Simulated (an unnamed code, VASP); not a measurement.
## One calculation of HfO2, two programs

File POSCAR:

```
HfO2
1.0
    3.2482886094      0.0000000000      0.0000000000
   -1.6241443047      2.8131004546      0.0000000000
    0.0000000000      0.0000000000     29.2760023432
Hf O
1 2
Direct
    0.0000000000      0.0000000000      0.3074190217
    0.3333333333      0.6666666667      0.3399419250
    0.6666666667      0.3333333333      0.2748961184
```

The input INCAR.step1:

```
SYSTEM = HfO2
PREC     = Accurate       ! precision mode
ENCUT    = 520            ! plane-wave cutoff, eV
EDIFF    = 1E-5           ! SCF threshold, eV
ISMEAR   = 0              ! smearing method
SIGMA    = 0.01           ! smearing width, eV
LREAL    = .False.        ! projectors in reciprocal space
LASPH    = .True.         ! aspherical terms in the spheres
NELM     = 120            ! most SCF steps
ALGO     = Normal         ! electronic algorithm
ISIF     = 2              ! what is computed and relaxed
LWAVE    = .True.         ! write WAVECAR
LCHARG   = .False.        ! write CHGCAR
LDIPOL   = .True.       
IDIPOL   = 3            
DIPOL    = 0.5 0.5 0.307
GGA      = PE             ! functional
NBANDS   = 18             ! bands
GGA_COMPAT= .False.      
NELMDL   = -8
```

The input INCAR.step2:

```
SYSTEM = HfO2
PREC     = Accurate       ! precision mode
ENCUT    = 520            ! plane-wave cutoff, eV
EDIFF    = 1E-6           ! SCF threshold, eV
ISMEAR   = 0              ! smearing method
SIGMA    = 0.01           ! smearing width, eV
LREAL    = .False.        ! projectors in reciprocal space
LASPH    = .True.         ! aspherical terms in the spheres
NELM     = 120            ! most SCF steps
ALGO     = Normal         ! electronic algorithm
ISIF     = 2              ! what is computed and relaxed
LWAVE    = .False.        ! write WAVECAR
LCHARG   = .False.        ! write CHGCAR
LDIPOL   = .True.       
IDIPOL   = 3            
DIPOL    = 0.5 0.5 0.307
GGA      = PE             ! functional
LHFCALC  = .True.         ! exact exchange
HFSCREEN = 0.2079         ! screening, 1/A
PRECFOCK = Normal       
ISTART   = 1            
NBANDS   = 18             ! bands
GGA_COMPAT= .False.
```

The input KPOINTS:

```
Automatic mesh
0
Gamma
  6 6 1
  0 0 0
```

Input for the unnamed code:

```yaml
crystal:
  lattice:
    - [3.2482886094, 0.0, 0.0]
    - [-1.6241443047, 2.8131004546, 0.0]
    - [0.0, 0.0, 29.2760023432]
  atoms:
    - { symbol: Hf, position: [0.0, 0.0, 0.3074190217] }
    - { symbol: O, position: [0.3333333333, 0.6666666667, 0.339941925] }
    - { symbol: O, position: [0.6666666667, 0.3333333333, 0.2748961184] }
  periodic: [true, true, false]
kpoints:
  mp_grid: { grid: [6, 6, 1] }
  band_path:
    path:
      - [0.0, 0.0, 0.0]
      - [0.5, 0.0, 0.0]
      - [0.3333333333, 0.3333333333, 0.0]
      - [0.3, 0.0, 0.0]
      - [0.166667, 0.166667, 0.0]
      - [0.0, 0.5, 0.0]
    npoints: 1
hamiltonian:
  xc: hse06
scf:
  occupations: { method: fixed }
  n_extra_bands: 4
output:
  forces: true
  stress: true
  eigenvalues: true
  write_density: true
  write_potential: true
  elf: true
  volumetric_format: npy
```

Change from the starting cell: hydrostatic strain +0.5%.

Alike in both runs: task single point; functional HSE06; k mesh 6 × 6 × 1; no spin polarisation.

```csv
,VASP,unnamed code
version,VASP 6.6.1,unnamed code
potentials or method,"VASP PAW PBE potentials, release 64 (Hf_pv, O)","plane waves, PAW"
plane-wave cutoff (eV),520,420
occupations,"gaussian, width 0.01 eV",fixed
valence electrons in the cell,22,38
```

|  | VASP | unnamed code | unnamed code less VASP |
| --- | --- | --- | --- |
| gap on the k mesh at the Fermi level (eV) | 6.55 | 6.61 | +0.055 |
| rms of the force components (eV/Å) | 0.158 | 0.044 | -0.1141 |

Atom by atom the forces differ by 0.114 eV/Å (rms over components). VASP's potentials hold 22 valence electrons a cell and the unnamed code's 38, so a difference there can come from the potentials and not from the codes. The unnamed code's warnings: stress exchange threshold loose, stress scf threshold loose.

Neither program's run includes spin-orbit coupling.

Run times:

- unnamed code: 211 s of wall time on 4 threads of an AMD EPYC (Zen 3), started by `dft run input.yaml --threads 4 --pin off --max-ram 5529MiB --backend cpu --events-out ev --progress --plain --runs-dir out`.

Each time is that of a single run on a host shared with other jobs, which can slow it. A run may also have computed things that aren't shown. The unnamed code was a development build. These times show the scale of the cost.
